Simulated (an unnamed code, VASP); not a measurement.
**One calculation of Si17O32, two programs**

```
Si O
1.0
    -9.01628    0.00000    0.00000
     0.00000  -10.25462    0.00000
     0.00000    0.00000    8.99270
Si O
17 32
Direct
  0.32448 0.62974 0.91022
  0.17476 0.63326 0.58814
  0.32436 0.36372 0.09042
  0.17582 0.36762 0.41312
  0.67403 0.62931 0.90910
  0.67473 0.36328 0.08928
  0.82338 0.63298 0.58690
  0.82387 0.36725 0.41199
  0.82922 0.13079 0.90811
  0.67154 0.13473 0.59206
  0.82264 0.86198 0.09155
  0.67022 0.86724 0.40876
  0.17012 0.13131 0.90915
  0.17633 0.86252 0.09264
  0.32817 0.13502 0.59304
  0.32794 0.86743 0.40988
  0.99898 0.64227 0.22092
  0.70296 0.49730 0.00066
  0.74035 0.37206 0.25468
  0.78884 0.49721 0.50520
  0.99995 0.35225 0.38582
  0.26025 0.37365 0.25633
  0.75975 0.62285 0.75351
  0.29576 0.49732 0.00109
  0.23736 0.62449 0.75530
  0.24371 0.24504 0.00634
  0.99971 0.16708 0.87327
  0.99901 0.65988 0.59584
  0.99953 0.81345 0.11070
  0.21000 0.49695 0.50783
  0.26654 0.75499 0.00205
  0.23488 0.24441 0.50666
  0.25545 0.75175 0.50438
  0.17270 0.99618 0.00099
  0.24164 0.89018 0.25478
  0.31767 0.99992 0.50374
  0.49895 0.83383 0.37423
  0.75581 0.88907 0.25316
  0.26054 0.11373 0.75679
  0.82679 0.99614 0.00080
  0.73998 0.11204 0.75521
  0.73337 0.75492 0.99933
  0.49919 0.64847 0.88074
  0.49994 0.17832 0.60651
  0.49952 0.33438 0.09820
  0.68127 0.00025 0.50150
  0.75421 0.24481 0.00372
  0.74297 0.75189 0.50363
  0.76475 0.24453 0.50629
```

Alike in both runs: functional LDA; k mesh 1 × 1 × 1; occupations fermi-dirac, width 0.02 eV; no spin polarisation.

The unnamed code relaxed the structure, and its values are those at the end. VASP's run is a single point on that final structure, the one shown.

|  | VASP | unnamed code |
| --- | --- | --- |
| version | VASP 6.6.1 | unnamed code |
| potentials or method | VASP PAW LDA potentials, release 64 (Si, O), cutoff 520 eV | scalar-relativistic, plane waves, PAW |
| valence electrons in the cell | 260 | 260 |

VASP gave:

```
rms of the force components (eV/Å) : 0.017
```

Problem. What did the unnamed code give for the same quantities?

Solution. rms of the force components (eV/Å): 0.013.

LDA's correlation is that of Perdew and Zunger in VASP and of Perdew and Wang (1992) in the unnamed code.

Cost of the runs:

- unnamed code: 65 s of wall time on 2 threads of an Arm Neoverse V1, started by `dft run input.yaml --threads 2 --pin off --max-ram 5120MiB --backend cpu --events-out ev --progress --plain --runs-dir out`.

Each time is that of a single run on a host shared with other jobs, which can slow it. The unnamed code's time covers its whole relaxation, of 9 steps. The unnamed code was a development build. These times show the scale of the cost.
